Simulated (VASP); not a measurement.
# Zn (P6_3/mmc) in VASP: elastic constants with LDA

Aim: the elastic constants of Zn with LDA.

Everything below comes from runs of VASP 6.6.1. Logs are shortened: lines on timing, memory, paths and dates and some standing lists are left out, and cuts for length are marked.

## (1) The cell of the first run

Symmetry: P6_3/mmc, No. 194, hexagonal system. The conventional cell has a = 2.553 Å, b = 2.553 Å, c = 4.848 Å, α = 90.00°, β = 90.00°, γ = 120.00°. Zn (site symmetry -6m2) has 12 Zn at 2.55 to 2.84 Å within 3.4 Å.

## (2) Elastic constants, LDA

The input, INCAR:

```
SYSTEM = Zn
PREC = Accurate
ENCUT = 600
EDIFF = 1E-8
ISMEAR = -1
SIGMA = 0.15
LREAL = .FALSE.
LASPH = .TRUE.
NELM = 60
ALGO = Normal
ISIF = 3
LWAVE = .FALSE.
LCHARG = .TRUE.
GGA = CA
NBANDS = 19
IBRION = 6
NFREE = 2
POTIM = 0.015
NSW = 1
```

The input, KPOINTS:

```
Automatic mesh
0
G
  18 18 10
  0 0 0
```

The input, POSCAR:

```
Zn
1.0
    2.5525521522      0.0000000000      0.0000000000
   -1.2762760761      2.2105750082      0.0000000000
    0.0000000000      0.0000000000      4.8477357840
Zn
2
Direct
    0.3333333333      0.6666666667      0.2500000000
    0.6666666667      0.3333333333      0.7500000000
```

Potentials or basis: VASP PAW LDA potentials, release 64 (Zn).

Run with:

```
$ cat potpaw_LDA.64/Zn/POTCAR > POTCAR
$ mpirun -np 1 vasp_std > vasp.out
```

OUTCAR:

```text
SYSTEM = Zn
   PREC = Accurate
   ENCUT = 600
   EDIFF = 1E-8
   ISMEAR = -1
   LREAL = .FALSE.
   LASPH = .TRUE.
   NELM = 60
   ISIF = 3
   GGA = CA
   IBRION = 6
   NFREE = 2
   POTIM = 0.015
   NSW = 1

 ion  position               nearest neighbor table
   1  0.333  0.667  0.250-   2 2.84   2 2.84   2 2.84   2 2.84   2 2.84   2 2.84
   2  0.667  0.333  0.750-   1 2.84   1 2.84   1 2.84   1 2.84   1 2.84   1 2.84

  LATTYP: Found a hexagonal cell.
 ALAT       =     2.5525521522
 C/A-ratio  =     1.8991720815

  Lattice vectors:

 A1 = (   2.5525521522,   0.0000000000,   0.0000000000)
 A2 = (  -1.2762760761,   2.2105750082,   0.0000000000)
 A3 = (   0.0000000000,   0.0000000000,   4.8477357840)

Analysis of symmetry for initial positions (statically):
=====================================================================
 Subroutine PRICEL returns:
 Original cell was already a primitive cell.

 Routine SETGRP: Setting up the symmetry group for a
 hexagonal supercell.

 Subroutine GETGRP returns: Found 24 space group operations
 (whereof 12 operations were pure point group operations)
 out of a pool of 24 trial point group operations.

The static configuration has the point symmetry D_3d.
 The point group associated with its full space group is D_6h.

Analysis of symmetry for dynamics (positions and initial velocities):
=====================================================================
 Subroutine PRICEL returns:
 Original cell was already a primitive cell.

 Routine SETGRP: Setting up the symmetry group for a
 hexagonal supercell.

 Subroutine GETGRP returns: Found 24 space group operations
 (whereof 12 operations were pure point group operations)
 out of a pool of 24 trial point group operations.

The dynamic configuration has the point symmetry D_3d.
 The point group associated with its full space group is D_6h.

 Subroutine INISYM returns: Found 24 space group operations
 (whereof 12 operations are pure point group operations),
 and found     1 'primitive' translations

----------------------------------------------------------------------------------------

                                     Primitive cell

  volume of cell :      27.3539

  direct lattice vectors                    reciprocal lattice vectors
     2.552552152  0.000000000  0.000000000     0.391764767  0.226185494  0.000000000
    -1.276276076  2.210575008  0.000000000     0.000000000  0.452370988  0.000000000
     0.000000000  0.000000000  4.847735784     0.000000000  0.000000000  0.206281869

  length of vectors
     2.552552152  2.552552152  4.847735784     0.452370988  0.452370988  0.206281869

  position of ions in fractional coordinates (direct lattice)
     0.333333333  0.666666667  0.250000000
     0.666666667  0.333333333  0.750000000

  ion indices of the primitive-cell ions
   primitive index   ion index
                 1           1
                 2           2

----------------------------------------------------------------------------------------

 KPOINTS: Automatic mesh

Automatic generation of k-mesh.
 Grid dimensions read from file:
[... 110 lines left out ...]
  ---------------------------------------------------
  free energy    TOTEN  =        -3.76841413 eV

  energy without entropy =       -3.74394688  energy(sigma->0) =       -3.75618051

------------------------ aborting loop because EDIFF is reached ----------------------------------------

  FORCE on cell =-STRESS in cart. coord.  units (eV):
  Direction    XX          YY          ZZ          XY          YZ          ZX
  --------------------------------------------------------------------------------------
  -------------------------------------------------------------------------------------
  Total        0.1506958      0.1506958      0.0729812      0.0000000      0.0000000      0.0000000
  in kB        8.8265870      8.8265870      4.2746689      0.0000000      0.0000000      0.0000000
  external PRESSURE =       7.3092810 kB  Pullay stress =       0.0000000 kB
[... 89 lines left out ...]
  FREE ENERGIE OF THE ION-ELECTRON SYSTEM (eV)
  ---------------------------------------------------
  free  energy   TOTEN  =        -3.7611355992 eV

  energy  without entropy=       -3.7373159974  energy(sigma->0) =       -3.74922580

[... ionic steps 4 to 14 ...]

--------------------------------------- Ionic step       15  -------------------------------------------

 number of electron      23.9999975 magnetization

------------------------ aborting loop because EDIFF is reached ----------------------------------------
[... 67 lines left out ...]
--------------------------------------- Ionic step       17  -------------------------------------------

 number of electron      23.9999977 magnetization

 Free energy of the ion-electron system (eV)
  ---------------------------------------------------
  ext. energy  EPLUGINS =         0.00000000
  ---------------------------------------------------
  free energy    TOTEN  =        -3.76813048 eV

  energy without entropy =       -3.74367149  energy(sigma->0) =       -3.75590099

 E-fermi :   3.6696     XC(G=0): -12.4555

 val. band max:        3.6367158356   @ k =   0.2778   0.2778   0.3000
 cond. band min:       3.6740176697   @ k =   0.3333   0.2778   0.5000
 fundamental gap:      0.0373018342
 Fermi energy:         3.6696481415

 k-point     1 :       0.0000    0.0000    0.0000
  band No.  band energies     occupation
      1      -7.6050      2.00000
      2      -5.5753      2.00000
      3      -4.7017      2.00000
      4      -4.3905      2.00000
      5      -4.3905      2.00000
      6      -4.3352      2.00000
[... 505 lines left out ...]
      6      -4.2107      2.00000
[... 11 lines left out ...]
     18      17.7382      0.00000
     19      19.0035      0.00000

 [... further k-points ...]

------------------------ aborting loop because EDIFF is reached ----------------------------------------

  FORCE on cell =-STRESS in cart. coord.  units (eV):
  Direction    XX          YY          ZZ          XY          YZ          ZX
  --------------------------------------------------------------------------------------
  -------------------------------------------------------------------------------------
  Total        0.1412123      0.1412123      0.0644954      0.0000000      0.0000000      0.0000000
  in kB        8.2711201      8.2711201      3.7776419      0.0000000      0.0000000      0.0000000
  external PRESSURE =       6.7732940 kB  Pullay stress =       0.0000000 kB
[... 17 lines left out ...]
  FREE ENERGIE OF THE ION-ELECTRON SYSTEM (eV)
  ---------------------------------------------------
  free  energy   TOTEN  =        -3.7681304772 eV

  energy  without entropy=       -3.7436714947  energy(sigma->0) =       -3.75590099

 INTERNAL STRAIN TENSORS FROM STRAINED CELLS
 ============================================

 INTERNAL STRAIN TENSOR FOR ION    1 for displacements in x,y,z  (eV/Angst):
          X           Y           Z          XY          YZ          ZX
  --------------------------------------------------------------------------------
  x    -0.00000     0.00000    -0.00000     0.15134    -0.00000     0.00000
  y     0.14854    -0.15455    -0.00000     0.00009    -0.00002    -0.00005
  z     0.00000    -0.00000    -0.00000     0.00000    -0.00053    -0.00000

 INTERNAL STRAIN TENSORS FROM DISPLACED ATOMS
 ============================================

 INTERNAL STRAIN TENSOR FOR ION    1 for displacements in x,y,z  (eV/Angst):
          X           Y           Z          XY          YZ          ZX
  --------------------------------------------------------------------------------
  x     0.00000     0.00000     0.00000     0.14817     0.00000     0.00000
  y     0.14817    -0.14817     0.00000     0.00000     0.00000     0.00000
  z    -0.00000     0.00000    -0.00000     0.00000     0.00000     0.00000

 INTERNAL STRAIN TENSOR FOR ION    2 for displacements in x,y,z  (eV/Angst):
          X           Y           Z          XY          YZ          ZX
  --------------------------------------------------------------------------------
  x     0.00000     0.00000     0.00000    -0.14817     0.00000     0.00000
  y    -0.14817     0.14817     0.00000     0.00000     0.00000     0.00000
  z     0.00000     0.00000     0.00000     0.00000     0.00000     0.00000

 Eigenvectors and eigenvalues of the dynamical matrix
 ----------------------------------------------------

   1 f  =    4.398273 THz    27.635167 2PiTHz  146.710609 cm-1    18.189789 meV
             X         Y         Z           dx          dy          dz
     -0.000000  1.473717  1.211934     0.000000    0.000000   -0.707107
      1.276276  0.736858  3.635802    -0.000000    0.000000    0.707107
[... 16 lines left out ...]
   5 f  =    0.000000 THz     0.000000 2PiTHz    0.000000 cm-1     0.000000 meV
             X         Y         Z           dx          dy          dz
     -0.000000  1.473717  1.211934    -0.000000   -0.000000    0.707107
      1.276276  0.736858  3.635802     0.000000    0.000000    0.707107

   6 f/i=    0.000000 THz     0.000000 2PiTHz    0.000001 cm-1     0.000000 meV
             X         Y         Z           dx          dy          dz
     -0.000000  1.473717  1.211934     0.153476    0.690250    0.000000
      1.276276  0.736858  3.635802     0.153476    0.690250    0.000000

--------------------------------------------------------------------------------------------------------

 ELASTIC MODULI CONTR FROM IONIC RELAXATION (kBar)
 Direction    XX          YY          ZZ          XY          YZ          ZX
 --------------------------------------------------------------------------------
 XX          -2.0226      2.0226     -0.0000     -0.0000      0.0000      0.0000
 YY           2.0226     -2.0226      0.0000      0.0000      0.0000      0.0000
 ZZ          -0.0000      0.0000     -0.0000      0.0000      0.0000      0.0000
 XY          -0.0000      0.0000      0.0000     -2.0226      0.0000      0.0000
 YZ           0.0000      0.0000      0.0000      0.0000      0.0000      0.0000
 ZX           0.0000      0.0000      0.0000      0.0000      0.0000      0.0000
 --------------------------------------------------------------------------------

 TOTAL ELASTIC MODULI (kBar)
 Direction    XX          YY          ZZ          XY          YZ          ZX
 --------------------------------------------------------------------------------
 XX        2479.0226    604.9514    585.5902     -0.0000      0.0000      0.0000
 YY         604.9514   2479.0226    585.5902      0.0000     -0.0000      0.0000
 ZZ         585.5902    585.5902   1004.4004     -0.0000     -0.0000      0.0000
 XY          -0.0000      0.0000     -0.0000    937.0356      0.0000      0.0000
 YZ           0.0000     -0.0000     -0.0000      0.0000    446.1381      0.0000
 ZX           0.0000      0.0000      0.0000      0.0000      0.0000    446.1382
 --------------------------------------------------------------------------------
```

It took 29 min on 1 thread of Oxide Virtual Turin-like, shared host; peak memory 0.89 GiB.

What came out:

| Property | Result |
| --- | --- |
| Voigt bulk modulus | 106 GPa |
| Highest phonon frequency at Γ | 147 cm⁻¹ |

Phonon frequencies in cm⁻¹ (negative: imaginary):
```tsv
q point	frequencies
(0.000, 0.000, 0.000)	0 0 0 73 73 147
```

Elastic tensor in Voigt notation (GPa, in the Cartesian axes of the cell as first typed):
```
249  61  59   0   0   0
 61 249  59   0   0   0
 59  59 101   0   0   0
  0   0   0  45   0   0
  0   0   0   0  45   0
  0   0   0   0   0  94
```

Clamped-ion elastic tensor (GPa):
```
249  61  59   0   0   0
 61 249  59   0   0   0
 59  59 101   0   0   0
  0   0   0  45   0   0
  0   0   0   0  45   0
  0   0   0   0   0  94
```

Note on the elastic constants: the cell is under a pressure of 0.73 GPa, the mean of the first three numbers on OUTCAR's first "in kB" line. VASP's IBRION = 6 tables leave the pressure out of the nine constants of the upper-left block (C11, C12, …, C33). This is a convention, and it matters only for a stressed cell: the moduli and the test of stability need the slopes of stress against strain, which include it. So 0.73 GPa was added to those nine, and the others, such as C44, are unchanged. That makes C11 249 GPa in place of 248. The table in the OUTCAR excerpt is as VASP printed it.
